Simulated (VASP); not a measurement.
# Si12N16O (a cell with a defect) in VASP: single point with PBE

Aim: the single point of Si12N16O (a cell with a defect) with PBE.

All numbers are computed with VASP 6.6.1; they aren't measurements. Logs are shortened: lines on timing, memory, paths and dates and some standing lists are left out, and cuts for length are marked.

### Step 1. The cell of the first run

The cell holds a defect, 29 atoms: a = 7.663 Å, b = 7.663 Å, c = 5.852 Å, α = 90.00°, β = 90.00°, γ = 120.00°.

### Step 2. Single point, PBE

File INCAR:

```
SYSTEM = Si12N16O
ALGO     = Normal         ! electronic algorithm
EDIFF    = 1E-6           ! SCF threshold, eV
ENCUT    = 1000           ! plane-wave cutoff, eV
GGA      = PE             ! functional
GGA_COMPAT= .FALSE.      
ISIF     = 2              ! what is computed and relaxed
ISMEAR   = -1             ! smearing method
LASPH    = .TRUE.         ! aspherical terms in the spheres
LCHARG   = .FALSE.        ! write CHGCAR
LREAL    = Auto         
LWAVE    = .FALSE.        ! write WAVECAR
NBANDS   = 87             ! bands
NELM     = 120            ! most SCF steps
PREC     = Accurate       ! precision mode
SIGMA    = 0.01           ! smearing width, eV
```

File KPOINTS:

```
k-points
0
G
  1 1 1
  0 0 0
```

File POSCAR:

```
Si12N16O
1.0
    7.6633883300      0.0000000000      0.0000000000
   -3.8316941700      6.6366889800      0.0000000000
    0.0000000000      0.0000000000      5.8522780000
Si N O
12 16 1
Direct
    0.2316667179      0.8245491112      0.3798525976
    0.4047337524      0.2267526781      0.1311361149
    0.8275934719      0.5968634378      0.1301459022
    0.1844248535      0.4095985224      0.3822969449
    0.5963215003      0.7667214804      0.3779130110
    0.7818808111      0.1888708366      0.1505405246
    0.2318169381      0.8215116026      0.8791282642
    0.4087136414      0.2287375534      0.6307367832
    0.8240160002      0.5883652243      0.6266932295
    0.1862295895      0.4116768178      0.8814408680
    0.6088183043      0.7659400667      0.8727633923
    0.7849988060      0.1829633728      0.6311976294
    0.3379795665      0.6705578660      0.3755342791
    0.6681701394      0.3344080168      0.1362554889
    0.9691312912      0.6718167769      0.3796224308
    0.2989512016      0.9647578814      0.1284069212
    0.6703805416      0.7003294887      0.1304972183
    0.3254309911      0.2874571953      0.3811356877
    0.0420719603      0.3358534665      0.1321929683
    0.7179563571      0.0339093787      0.3888145778
    0.3453563056      0.6726905560      0.8802949894
    0.6698907630      0.3278419414      0.6282157136
    0.9669479921      0.6658180025      0.8780428749
    0.2999494734      0.9650123758      0.6310887829
    0.6458546896      0.6678075488      0.6188233027
    0.3367852219      0.2981592185      0.8811901964
    0.0443750112      0.3483004864      0.6324364632
    0.7101788249      0.0498970196      0.8922783572
   -0.1390188117     -0.0153650413     -0.1672449600
```

Potentials or basis: VASP PAW PBE potentials, release 64 (Si, N_h, O_h).

On the command line:

```console
$ cat potpaw_PBE.64/Si/POTCAR potpaw_PBE.64/N_h/POTCAR potpaw_PBE.64/O_h/POTCAR > POTCAR
$ mpirun -np 1 vasp_gam > vasp.out
```

OUTCAR:

```text
SYSTEM = Si12N16O
   EDIFF = 1E-6
   ENCUT = 1000
   GGA = PE
   ISIF = 2
   ISMEAR = -1
   LASPH = .TRUE.
   LREAL = Auto
   NELM = 120
   PREC = Accurate

 ion  position               nearest neighbor table
   1  0.232  0.825  0.380-  13 1.74  24 1.74  16 1.74  15 1.75   7 2.92   7 2.93   4 3.02   5 3.04
                             2 3.05   3 3.06   8 3.06   9 3.08
   2  0.405  0.227  0.131-  26 1.73  18 1.73  16 1.75  14 1.76   8 2.92   8 2.93   6 3.05   1 3.05
                            10 3.05   4 3.06   3 3.06   7 3.08
   3  0.828  0.597  0.130-  15 1.74  23 1.74  17 1.74  14 1.76   9 2.91   9 2.95   6 2.97  11 2.99
                             5 3.04   2 3.06   1 3.06   7 3.06
   4  0.184  0.410  0.382-  27 1.74  13 1.74  19 1.74  18 1.75  10 2.92  10 2.93   5 2.97   6 3.00
                             1 3.02  12 3.03   2 3.06   8 3.06
   5  0.596  0.767  0.378-  17 1.72  25 1.73  13 1.73  20 1.78  11 2.90  11 2.96   4 2.97   1 3.04
                             3 3.04   9 3.07   6 3.11  12 3.14
   6  0.782  0.189  0.151-  14 1.73  19 1.73  20 1.74  28 1.77  12 2.81   3 2.97   4 3.00  12 3.04
                             2 3.05   5 3.11  10 3.12
   7  0.232  0.822  0.879-  24 1.74  16 1.74  21 1.75  23 1.77   1 2.92   1 2.93  10 2.98   3 3.06
                             8 3.08   2 3.08   9 3.09  11 3.12
   8  0.409  0.229  0.631-  26 1.74  18 1.74  22 1.75  24 1.76   2 2.92   2 2.93   9 2.99   4 3.06
                             1 3.06  10 3.07  12 3.07   7 3.08
   9  0.824  0.588  0.627-  22 1.74  15 1.74  23 1.75  25 1.75   3 2.91   3 2.95  12 2.97  11 2.98
                             8 2.99   5 3.07   1 3.08   7 3.09
  10  0.186  0.412  0.881-  27 1.74  21 1.75  19 1.75  26 1.76   4 2.92   4 2.93   7 2.98  11 3.01
                            12 3.05   2 3.05   8 3.07   6 3.12
  11  0.609  0.766  0.873-  17 1.73  25 1.75  21 1.77  29 1.83  28 1.91   5 2.90   5 2.96   9 2.98
                             3 2.99  10 3.01  12 3.12   7 3.12
  12  0.785  0.183  0.631-  22 1.73  20 1.73  27 1.74  28 1.77  29 2.22   6 2.81   9 2.97   4 3.03
                             6 3.04  10 3.05   8 3.07  11 3.12   5 3.14
  13  0.338  0.671  0.376-   5 1.73   1 1.74   4 1.74
  14  0.668  0.334  0.136-   6 1.73   3 1.76   2 1.76
  15  0.969  0.672  0.380-   3 1.74   9 1.74   1 1.75
  16  0.299  0.965  0.128-   1 1.74   7 1.74   2 1.75
  17  0.670  0.700  0.130-   5 1.72  11 1.73   3 1.74
  18  0.325  0.287  0.381-   2 1.73   8 1.74   4 1.75
  19  0.042  0.336  0.132-   6 1.73   4 1.74  10 1.75
  20  0.718  0.034  0.389-  12 1.73   6 1.74   5 1.78
  21  0.345  0.673  0.880-  10 1.75   7 1.75  11 1.77
  22  0.670  0.328  0.628-  12 1.73   9 1.74   8 1.75
  23  0.967  0.666  0.878-   3 1.74   9 1.75   7 1.77
  24  0.300  0.965  0.631-   7 1.74   1 1.74   8 1.76
  25  0.646  0.668  0.619-   5 1.73   9 1.75  11 1.75
  26  0.337  0.298  0.881-   2 1.73   8 1.74  10 1.76
  27  0.044  0.348  0.632-   4 1.74  10 1.74  12 1.74
  28  0.710  0.050  0.892-  29 1.51  12 1.77   6 1.77  11 1.91
  29  0.861  0.985  0.833-  28 1.51  11 1.83  12 2.22

  LATTYP: Found a hexagonal cell.
 ALAT       =     7.6633883300
 C/A-ratio  =     0.7636671597

  Lattice vectors:

 A1 = (   7.6633883300,   0.0000000000,   0.0000000000)
 A2 = (  -3.8316941700,   6.6366889800,   0.0000000000)
 A3 = (   0.0000000000,   0.0000000000,   5.8522780000)

Analysis of symmetry for initial positions (statically):
=====================================================================
 Subroutine PRICEL returns:
 Original cell was already a primitive cell.

 Routine SETGRP: Setting up the symmetry group for a
 hexagonal supercell.

 Subroutine GETGRP returns: Found  1 space group operations
 (whereof  1 operations were pure point group operations)
 out of a pool of 24 trial point group operations.

The static configuration has the point symmetry C_1 .

Analysis of symmetry for dynamics (positions and initial velocities):
=====================================================================
 Subroutine PRICEL returns:
 Original cell was already a primitive cell.

 Routine SETGRP: Setting up the symmetry group for a
 hexagonal supercell.

 Subroutine GETGRP returns: Found  1 space group operations
 (whereof  1 operations were pure point group operations)
 out of a pool of 24 trial point group operations.

The dynamic configuration has the point symmetry C_1 .

 Subroutine INISYM returns: Found  1 space group operations
 (whereof  1 operations are pure point group operations),
 and found     1 'primitive' translations

----------------------------------------------------------------------------------------

                                     Primitive cell

  volume of cell :     297.6441

  direct lattice vectors                    reciprocal lattice vectors
     7.663388330  0.000000000  0.000000000     0.130490582  0.075338772  0.000000000
    -3.831694170  6.636688980  0.000000000     0.000000000  0.150677545  0.000000000
     0.000000000  0.000000000  5.852278000     0.000000000  0.000000000  0.170873632

  length of vectors
     7.663388330  7.663388339  5.852278000     0.150677545  0.150677545  0.170873632

  position of ions in fractional coordinates (direct lattice)
     0.231666718  0.824549111  0.379852598
     0.404733752  0.226752678  0.131136115
     0.827593472  0.596863438  0.130145902
     0.184424853  0.409598522  0.382296945
     0.596321500  0.766721480  0.377913011
     0.781880811  0.188870837  0.150540525
[... 21 lines left out ...]
     0.710178825  0.049897020  0.892278357
     0.860981188  0.984634959  0.832755040

  ion indices of the primitive-cell ions
   primitive index   ion index
                 1           1
                 2           2
                 3           3
                 4           4
                 5           5
                 6           6
[... 21 lines left out ...]
                28          28
                29          29

----------------------------------------------------------------------------------------

 KPOINTS: k-points

Automatic generation of k-mesh.
 Grid dimensions read from file:
 generate k-points for:    1    1    1

 Generating k-lattice:

  Cartesian coordinates                     Fractional coordinates (reciprocal lattice)
     0.130490582  0.075338772  0.000000000     1.000000000  0.000000000  0.000000000
     0.000000000  0.150677545  0.000000000     0.000000000  1.000000000  0.000000000
     0.000000000  0.000000000  0.170873632     0.000000000  0.000000000  1.000000000

  Length of vectors
     0.150677545  0.150677545  0.170873632

  Shift w.r.t. Gamma in fractional coordinates (k-lattice)
     0.000000000  0.000000000  0.000000000

 Subroutine IBZKPT returns following result:
 ===========================================

 Found      1 irreducible k-points:

 Following reciprocal coordinates:
            Coordinates               Weight
  0.000000  0.000000  0.000000      1.000000
   k-points           NKPTS =      1   k-points in BZ     NKDIM =      1   number of bands    NBANDS=     87
   number of dos      NEDOS =    301   number of ions     NIONS =     29
   total plane-waves  NPLWV = 384000
   dimension x,y,z NGX =    80 NGY =   80 NGZ =   60
   dimension x,y,z NGXF=   160 NGYF=  160 NGZF=  120
   ions per type =              12  16   1
   NGX,Y,Z   is equivalent  to a cutoff of  17.35, 17.35, 17.04 a.u.
   NGXF,Y,Z  is equivalent  to a cutoff of  34.71, 34.71, 34.09 a.u.
 SYSTEM =  Si12N16O
   PREC   = accura    normal or accurate (medium, high low for compatibility)
   ISTART =      0    job   : 0-new  1-cont  2-samecut
   ICHARG =      2    charge: 1-file 2-atom 10-const
   ISPIN  =      1    spin polarized calculation?
   LNONCOLLINEAR =      F non collinear calculations
   LSORBIT =      F    spin-orbit coupling
   LASPH  =      T    aspherical Exc in radial PAW
   ENCUT  = 1000.0 eV  73.50 Ry    8.57 a.u.  19.76 19.76 15.09*2*pi/ulx,y,z
   NELM   =    120;   NELMIN=  2; NELMDL= -5     # of ELM steps
   EDIFF  = 0.1E-05   stopping-criterion for ELM
   LREAL  =      T    real-space projection
   EDIFFG = 0.1E-04   stopping-criterion for IOM
   NSW    =      0    number of steps for IOM
   IBRION =     -1    ionic relax: 0-MD 1-quasi-New 2-CG
   NFREE  =      0    steps in history (QN), initial steepest desc. (CG)
   ISIF   =      2    stress and relaxation
   ISYM   =      2    0-nonsym 1-usesym 2-fastsym
   POTIM  = 0.5000    time-step for ionic-motion
   TEBEG  =    0.0;   TEEND  =   0.0 temperature during run
   PSTRESS=    0.0 pullay stress
   NELECT =     134.0000    total number of electrons
   NUPDOWN=      -1.0000    fix difference up-down
   EMIN   =  10.00;   EMAX   =-10.00  energy-range for DOS
   EFERMI =   0.00;   METHOD = LEGACY
   ISMEAR =    -1;   SIGMA  =   0.01  broadening in eV -4-tet -1-fermi 0-gaus
   EFERMI_NEDOS =   21; number of points for ismear=-14 and -15
   IALGO  =     38    algorithm
   IMIX   =      4    mixing-type and parameters
     AMIX     =   0.40;   BMIX     =  1.00
     AMIX_MAG =   1.60;   BMIX_MAG =  1.00
  volume/ion in A,a.u.               =      10.26        69.26
  Fermi-wavevector in a.u.,A,eV,Ry     =   1.254712  2.371062 21.419678  1.574302
  Thomas-Fermi vector in A             =   2.388504
   LORBIT       =      0    0 simple, 1 ext, 2 COOP (PROOUT), +10 PAW based schemes
   GGA     = PE    functional components
   LHFCALC =     F    Hartree Fock is set to
   AEXX    =    0.0000 exact exchange contribution
   IVDW    =     0    specifies the selected vdW correction
   LEPSILON=     F    determine dielectric tensor
   LRPA    =     F    only Hartree local field effects (RPA)
 non-spin polarized calculation
  energy-cutoff  :     1000.00
  volume of cell :      297.64
 maximum number of plane-waves:     10666
 NGX is ok and might be reduce to    80
   NGX = 39   NGY = 39   NGZ = 31

 number of electron     134.0000001 magnetization

 Free energy of the ion-electron system (eV)
  ---------------------------------------------------
  ext. energy  EPLUGINS =         0.00000000
  ---------------------------------------------------
  free energy    TOTEN  =      -228.43528736 eV

  energy without entropy =     -228.43528736  energy(sigma->0) =     -228.43528736

 E-fermi :   7.5013     XC(G=0): -10.8868

 val. band max:        7.1825614336   @ k =   0.0000   0.0000   0.0000
 cond. band min:      10.8298920688   @ k =   0.0000   0.0000   0.0000
 fundamental gap:      3.6473306352
 Fermi energy:         7.5013184667

 k-point     1 :       0.0000    0.0000    0.0000
  band No.  band energies     occupation
      1     -14.2605      2.00000
      2     -10.7194      2.00000
      3      -9.5338      2.00000
      4      -9.2472      2.00000
      5      -8.8774      2.00000
      6      -8.7631      2.00000
[... 71 lines left out ...]
     78      12.6031      0.00000
     79      13.2713      0.00000
 [bands above 79 left out]

------------------------ aborting loop because EDIFF is reached ----------------------------------------

  FORCE on cell =-STRESS in cart. coord.  units (eV):
  Direction    XX          YY          ZZ          XY          YZ          ZX
  --------------------------------------------------------------------------------------
  -------------------------------------------------------------------------------------
  Total       -8.5576846     -2.3379070     26.1276267     -2.4335185      1.8516439      0.6536429
  in kB      -46.0648446    -12.5846336    140.6414378    -13.0992970      9.9671457      3.5184704
  external PRESSURE =      27.3306532 kB  Pullay stress =       0.0000000 kB

 VOLUME and BASIS-vectors are now :
 -----------------------------------------------------------------------------
  energy-cutoff  :     1000.00
  volume of cell :      297.64
      direct lattice vectors                 reciprocal lattice vectors
     7.663388330  0.000000000  0.000000000     0.130490582  0.075338772  0.000000000
    -3.831694170  6.636688980  0.000000000     0.000000000  0.150677545  0.000000000
     0.000000000  0.000000000  5.852278000     0.000000000  0.000000000  0.170873632

 POSITION                                       TOTAL-FORCE (eV/Angst)
 -----------------------------------------------------------------------------------
     -1.38407      5.47228      2.22300        -0.000189      0.001621     -0.003225
      2.23279      1.50489      0.76745        -0.009841     -0.001637     -0.000212
      4.05517      3.96120      0.76165        -0.011133      0.004853      0.011024
     -0.15614      2.71838      2.23731         0.000535     -0.002822     -0.000622
      1.63200      5.08849      2.21165        -0.008900     -0.015560     -0.006584
      5.26816      1.25348      0.88101         0.006251      0.020354     -0.014168
[... 21 lines left out ...]
      5.25119      0.33115      5.22186        -0.018629      0.048879     -0.022550
      2.82521      6.53472      4.87351         0.078581     -0.142846      0.073490
 -----------------------------------------------------------------------------------
    total drift:                               -0.027369      0.038256      0.006936

  FREE ENERGIE OF THE ION-ELECTRON SYSTEM (eV)
  ---------------------------------------------------
  free  energy   TOTEN  =      -228.4352873615 eV

  energy  without entropy=     -228.4352873615  energy(sigma->0) =     -228.43528736
```

Run time: 95 s. Hardware: 1 thread of AMD EPYC 7R13 (Zen 3), shared host; peak memory 0.67 GiB.

Results:

| Item | Value |
| --- | --- |
| Free energy | -228.4353 eV |
| Pressure | 2.7 GPa |
| Largest force | 0.179 eV/Å |

Forces in eV/Å, atoms in the order of the input:
```
Si   0.000  0.002 -0.003
Si  -0.010 -0.002  0.000
Si  -0.011  0.005  0.011
Si   0.001 -0.003 -0.001
Si  -0.009 -0.016 -0.007
Si   0.006  0.020 -0.014
Si   0.015  0.008 -0.012
Si  -0.020 -0.002  0.000
Si  -0.010  0.019 -0.013
Si   0.007  0.010  0.015
Si   0.022  0.035  0.016
Si  -0.031  0.025 -0.012
N   -0.007 -0.004  0.011
N    0.000  0.006 -0.003
N    0.002 -0.005 -0.001
N    0.001  0.004  0.000
N   -0.007 -0.015  0.001
N   -0.004 -0.006 -0.002
N    0.004  0.015  0.007
N   -0.011  0.004 -0.004
N    0.021  0.014 -0.010
N   -0.028  0.029 -0.013
N    0.004  0.001 -0.006
N   -0.001  0.004 -0.004
N   -0.002 -0.012 -0.026
N   -0.002  0.001  0.003
N    0.011 -0.044  0.015
N   -0.019  0.049 -0.023
O    0.079 -0.143  0.073
```

Caveat: the k points lie up to 1.07 Å⁻¹ apart, too coarse for converged energies, forces and pressures.
